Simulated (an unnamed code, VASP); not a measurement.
Two plane-wave programs on AgBr

File INCAR:

```
  PREC = Accurate
  ENCUT = 500
  EDIFF = 1E-6
  ISMEAR = 0
  SIGMA = 0.001
  LREAL = False
  LASPH = True
  NELM = 120
  ALGO = Normal
  ISIF = 2
  LWAVE = False
  LCHARG = False
  GGA = PS
  NBANDS = 16
  GGA_COMPAT = False
```

Contents of KPOINTS:

```
regular mesh
0
Gamma
  6 6 6
```

File POSCAR:

```
AgBr
1.0
    0.0000000000      2.8927333262      2.8927333262
    2.8927333262      0.0000000000      2.8927333262
    2.8927333262      2.8927333262      0.0000000000
Ag Br
1 1
Direct
    0.0000000000      0.0000000000      0.0000000000
    0.5000000000      0.5000000000      0.5000000000
```

Input for the unnamed code:

```yaml
crystal:
  lattice:
    - [0.0, 2.8927333262, 2.8927333262]
    - [2.8927333262, 0.0, 2.8927333262]
    - [2.8927333262, 2.8927333262, 0.0]
  atoms:
    - { symbol: Ag, position: [0.0, 0.0, 0.0] }
    - { symbol: Br, position: [0.5, 0.5, 0.5] }
kpoints:
  mp_grid: { grid: [6, 6, 6] }
hamiltonian:
  xc: pbesol
scf:
  occupations: { method: gaussian, width: 0.001 }
  n_extra_bands: 4
output:
  forces: true
  stress: true
  eigenvalues: true
```

Alike in both runs: task single point; functional PBEsol; k mesh 6 × 6 × 6; occupations gaussian, width 0.001 eV; no spin polarisation.

|  | VASP | unnamed code |
| --- | --- | --- |
| version | VASP 6.6.1 | unnamed code |
| potentials or method | VASP PAW PBE potentials, release 64 (Ag, Br) | plane waves |
| plane-wave cutoff (eV) | 500 | 420 |
| valence electrons in the cell | 18 | 26 |

|  | VASP | unnamed code | unnamed code less VASP |
| --- | --- | --- | --- |
| gap on the k mesh at the Fermi level (eV) | 0.51 | 0.51 | 0.000 |
| pressure (GPa) | -2.6 | -2.6 | +0.02 |

VASP's potentials were made for PBE, not for PBEsol. With one functional, cell and mesh, what is left measures potentials, basis and numerics. VASP's potentials hold 18 valence electrons a cell and the unnamed code's 26, so a difference there can come from the potentials and not from the codes.

Time and hardware:

|  | unnamed code | VASP |
| --- | --- | --- |
| wall time | 2.9 s | not given |
| run on | 4 threads | 1 core |
| processor | not recorded | Intel Xeon Platinum 8375C (Ice Lake) |
| launch command | `dft run input.yaml --threads 4 --pin off --max-ram 3686MiB --backend cpu --events-out ev --progress --plain --runs-dir out` | `mpirun -np 1 vasp_std > vasp.out` |

Each run was timed once on a host shared with other jobs, which can slow it. A run may also have computed things that aren't shown. The unnamed code was a development build. These times show the scale of the cost.
